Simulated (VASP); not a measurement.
# BaF2 (Fm-3m) in VASP: further runs

The runs below take BaF2 through single point, with PBE, PBEsol, LDA.

Everything below comes from runs of VASP 6.6.1. Logs are shortened: lines on timing, memory, paths and dates and some standing lists are left out, and cuts for length are marked.

## Step 1: The cell of the first run

Symmetry: Fm-3m, No. 225, cubic system. Conventional cell: a = 6.194 Å, b = 6.194 Å, c = 6.194 Å, α = 90.00°, β = 90.00°, γ = 90.00°. Within 3.5 Å of Ba (site symmetry m-3m) lie 8 F at 2.68 Å. F (site symmetry -43m) has 4 Ba at 2.68 Å and 6 F at 3.10 Å within 3.5 Å.

## Step 2: Single point, PBE

The input, INCAR:

```
  PREC = Accurate
  ENCUT = 600
  EDIFF = 1E-6
  ISMEAR = 0
  SIGMA = 0.01
  LREAL = F
  LASPH = T
  NELM = 120
  ALGO = Normal
  ISIF = 2
  LWAVE = F
  LCHARG = F
  GGA = PE
  NBANDS = 19
  GGA_COMPAT = F
```

The input, KPOINTS:

```
Automatic mesh
0
Gamma
  2 2 2
```

The input, POSCAR:

```
BaF2
1.0
    0.0000000000      3.0971612412      3.0971612412
    3.0971612412      0.0000000000      3.0971612412
    3.0971612412      3.0971612412      0.0000000000
Ba F
1 2
Direct
    0.0000000000      0.0000000000      0.0000000000
    0.2500000000      0.2500000000      0.2500000000
    0.7500000000      0.7500000000      0.7500000000
```

Potentials or basis: VASP PAW PBE potentials, release 64 (Ba_sv, F).

Started as:

```sh
cat potpaw_PBE.64/Ba_sv/POTCAR potpaw_PBE.64/F/POTCAR > POTCAR
mpirun -np 1 vasp_std > vasp.out
```

OUTCAR:

```text
PREC = Accurate
   ENCUT = 600
   EDIFF = 1E-6
   ISMEAR = 0
   LREAL = F
   LASPH = T
   NELM = 120
   ISIF = 2
   GGA = PE

 ion  position               nearest neighbor table
   1  0.000  0.000  0.000-   3 2.68   3 2.68   3 2.68   2 2.68   3 2.68   2 2.68   2 2.68   2 2.68

   2  0.250  0.250  0.250-   1 2.68   1 2.68   1 2.68   1 2.68
   3  0.750  0.750  0.750-   1 2.68   1 2.68   1 2.68   1 2.68

  LATTYP: Found a face centered cubic cell.
 ALAT       =     6.1943224824

  Lattice vectors:

 A1 = (   0.0000000000,   3.0971612412,   3.0971612412)
 A2 = (   3.0971612412,   0.0000000000,   3.0971612412)
 A3 = (   3.0971612412,   3.0971612412,   0.0000000000)

Analysis of symmetry for initial positions (statically):
=====================================================================
 Subroutine PRICEL returns:
 Original cell was already a primitive cell.

 Routine SETGRP: Setting up the symmetry group for a
 face centered cubic supercell.

 Subroutine GETGRP returns: Found 48 space group operations
 (whereof 48 operations were pure point group operations)
 out of a pool of 48 trial point group operations.

The static configuration has the point symmetry O_h .

Analysis of symmetry for dynamics (positions and initial velocities):
=====================================================================
 Subroutine PRICEL returns:
 Original cell was already a primitive cell.

 Routine SETGRP: Setting up the symmetry group for a
 face centered cubic supercell.

 Subroutine GETGRP returns: Found 48 space group operations
 (whereof 48 operations were pure point group operations)
 out of a pool of 48 trial point group operations.

The dynamic configuration has the point symmetry O_h .

 Subroutine INISYM returns: Found 48 space group operations
 (whereof 48 operations are pure point group operations),
 and found     1 'primitive' translations

----------------------------------------------------------------------------------------

                                     Primitive cell

  volume of cell :      59.4185

  direct lattice vectors                    reciprocal lattice vectors
     0.000000000  3.097161241  3.097161241    -0.161438156  0.161438156  0.161438156
[... 60 lines left out ...]
   ISPIN  =      1    spin polarized calculation?
   LNONCOLLINEAR =      F non collinear calculations
   LSORBIT =      F    spin-orbit coupling
   LASPH  =      T    aspherical Exc in radial PAW
   ENCUT  =  600.0 eV  44.10 Ry    6.64 a.u.   8.75  8.75  8.75*2*pi/ulx,y,z
   NELM   =    120;   NELMIN=  2; NELMDL= -5     # of ELM steps
   EDIFF  = 0.1E-05   stopping-criterion for ELM
   LREAL  =      F    real-space projection
   EDIFFG = 0.1E-04   stopping-criterion for IOM
   NSW    =      0    number of steps for IOM
   IBRION =     -1    ionic relax: 0-MD 1-quasi-New 2-CG
   NFREE  =      0    steps in history (QN), initial steepest desc. (CG)
   ISIF   =      2    stress and relaxation
   ISYM   =      2    0-nonsym 1-usesym 2-fastsym
   POTIM  = 0.5000    time-step for ionic-motion
   TEBEG  =    0.0;   TEEND  =   0.0 temperature during run
   PSTRESS=    0.0 pullay stress
   NELECT =      24.0000    total number of electrons
   NUPDOWN=      -1.0000    fix difference up-down
   EMIN   =  10.00;   EMAX   =-10.00  energy-range for DOS
   EFERMI =   0.00;   METHOD = LEGACY
   ISMEAR =     0;   SIGMA  =   0.01  broadening in eV -4-tet -1-fermi 0-gaus
   EFERMI_NEDOS =   21; number of points for ismear=-14 and -15
   IALGO  =     38    algorithm
   IMIX   =      4    mixing-type and parameters
     AMIX     =   0.40;   BMIX     =  1.00
     AMIX_MAG =   1.60;   BMIX_MAG =  1.00
  volume/ion in A,a.u.               =      19.81       133.66
  Fermi-wavevector in a.u.,A,eV,Ry     =   1.210147  2.286846 19.925127  1.464456
  Thomas-Fermi vector in A             =   2.345703
   LORBIT       =      0    0 simple, 1 ext, 2 COOP (PROOUT), +10 PAW based schemes
   GGA     = PE    functional components
   LHFCALC =     F    Hartree Fock is set to
   AEXX    =    0.0000 exact exchange contribution
   IVDW    =     0    specifies the selected vdW correction
   LEPSILON=     F    determine dielectric tensor
   LRPA    =     F    only Hartree local field effects (RPA)
 non-spin polarized calculation
 Gauss-broadening in eV      SIGMA  =   0.01
  energy-cutoff  :      600.00
  volume of cell :       59.42
 maximum number of plane-waves:      2012
 NGX is ok and might be reduce to    36
   NGX = 17   NGY = 17   NGZ = 17

 number of electron      24.0000001 magnetization

 Free energy of the ion-electron system (eV)
  ---------------------------------------------------
  ext. energy  EPLUGINS =         0.00000000
  ---------------------------------------------------
  free energy    TOTEN  =       -17.05461797 eV

  energy without entropy =      -17.05461797  energy(sigma->0) =      -17.05461797

 E-fermi :  -2.0192     XC(G=0):  -8.7072

 val. band max:       -2.1059149027   @ k =   0.0000   0.0000   0.0000
 cond. band min:       4.7232088497   @ k =   0.0000   0.0000   0.0000
 fundamental gap:      6.8291237524
 Fermi energy:        -2.0192486967

 k-point     1 :       0.0000    0.0000    0.0000
  band No.  band energies     occupation
      1     -25.1520      2.00000
      2     -20.9610      2.00000
      3     -20.9120      2.00000
      4      -9.9875      2.00000
      5      -9.9875      2.00000
      6      -9.9875      2.00000
[... 43 lines left out ...]
      6      -9.8238      2.00000
[... 11 lines left out ...]
     18      10.8766      0.00000
     19      12.8699      0.00000

------------------------ aborting loop because EDIFF is reached ----------------------------------------

  FORCE on cell =-STRESS in cart. coord.  units (eV):
  Direction    XX          YY          ZZ          XY          YZ          ZX
  --------------------------------------------------------------------------------------
  -------------------------------------------------------------------------------------
  Total        1.1010056      1.1010056      1.1010056     -0.0000000     -0.0000000      0.0000000
  in kB       29.6878440     29.6878440     29.6878440     -0.0000000     -0.0000000      0.0000000
  external PRESSURE =      29.6878440 kB  Pullay stress =       0.0000000 kB

 VOLUME and BASIS-vectors are now :
 -----------------------------------------------------------------------------
  energy-cutoff  :      600.00
  volume of cell :       59.42
      direct lattice vectors                 reciprocal lattice vectors
     0.000000000  3.097161241  3.097161241    -0.161438156  0.161438156  0.161438156
     3.097161241  0.000000000  3.097161241     0.161438156 -0.161438156  0.161438156
     3.097161241  3.097161241  0.000000000     0.161438156  0.161438156 -0.161438156

 POSITION                                       TOTAL-FORCE (eV/Angst)
 -----------------------------------------------------------------------------------
      0.00000      0.00000      0.00000        -0.000000     -0.000000     -0.000000
      1.54858      1.54858      1.54858        -0.000000     -0.000000     -0.000000
      4.64574      4.64574      4.64574         0.000000      0.000000      0.000000
 -----------------------------------------------------------------------------------
    total drift:                                0.000000      0.000000      0.000000

  FREE ENERGIE OF THE ION-ELECTRON SYSTEM (eV)
  ---------------------------------------------------
  free  energy   TOTEN  =       -17.0546179713 eV

  energy  without entropy=      -17.0546179713  energy(sigma->0) =      -17.05461797
```

OSZICAR:

```text
N       E                     dE             d eps       ncg     rms          rms(c)
DAV:   1     0.165646830496E+03    0.16565E+03   -0.14345E+04   114   0.133E+03
DAV:   2    -0.100630408977E+02   -0.17571E+03   -0.17257E+03   153   0.282E+02
DAV:   3    -0.186982212817E+02   -0.86352E+01   -0.85922E+01   145   0.613E+01
DAV:   4    -0.188458618876E+02   -0.14764E+00   -0.14745E+00   147   0.710E+00
DAV:   5    -0.188488903840E+02   -0.30285E-02   -0.30285E-02   120   0.829E-01    0.860E+00
DAV:   6    -0.170309114214E+02    0.18180E+01   -0.70885E+00   114   0.208E+01    0.421E+00
DAV:   7    -0.170272384403E+02    0.36730E-02   -0.30725E-01   128   0.387E+00    0.221E+00
DAV:   8    -0.170456976154E+02   -0.18459E-01   -0.67244E-02   114   0.279E+00    0.322E-01
DAV:   9    -0.170516082418E+02   -0.59106E-02   -0.12226E-02   139   0.804E-01    0.140E-01
DAV:  10    -0.170545888966E+02   -0.29807E-02   -0.33855E-03   125   0.368E-01    0.314E-02
DAV:  11    -0.170546002882E+02   -0.11392E-04   -0.12579E-04   128   0.876E-02    0.211E-02
DAV:  12    -0.170546176655E+02   -0.17377E-04   -0.51554E-05   126   0.497E-02    0.415E-03
DAV:  13    -0.170546179713E+02   -0.30580E-06   -0.10792E-06    96   0.778E-03
   1 F= -.17054618E+02 E0= -.17054618E+02  d E =-.507491E-35
```

It took 8 s on 1 thread of Intel Xeon Platinum 8488C (Sapphire Rapids), shared host; peak memory 0.2 GiB.

Results:

```yaml
Free_energy: -17.0546 eV
Pressure: 3.0 GPa
Band_gap_on_the_k_mesh: 6.83 eV
```

Levels at points of the mesh, in eV from the valence-band top:
| k point | band 8 | band 9 | band 10 | band 11 | band 12 | band 13 | band 14 | band 15 | band 16 | band 17 |
| --- | --- | --- | --- | --- | --- | --- | --- | --- | --- | --- |
| (0.00, 0.00, 0.00) | -1.43 | -1.43 | 0.00 | 0.00 | 0.00 | 6.83 | 9.24 | 9.24 | 11.46 | 11.46 |
| (0.50, 0.00, 0.00) | -1.02 | -0.59 | -0.28 | -0.09 | -0.09 | 9.17 | 9.23 | 9.23 | 9.85 | 11.65 |
| (0.50, 0.50, 0.00) | -0.28 | -0.28 | -0.25 | -0.25 | -0.05 | 7.30 | 9.06 | 10.72 | 12.01 | 12.01 |

Caveat: the k points lie up to 0.88 Å⁻¹ apart; spin-orbit coupling is left out, which moves the levels of the heavy elements.

[end of part 1 of 3]
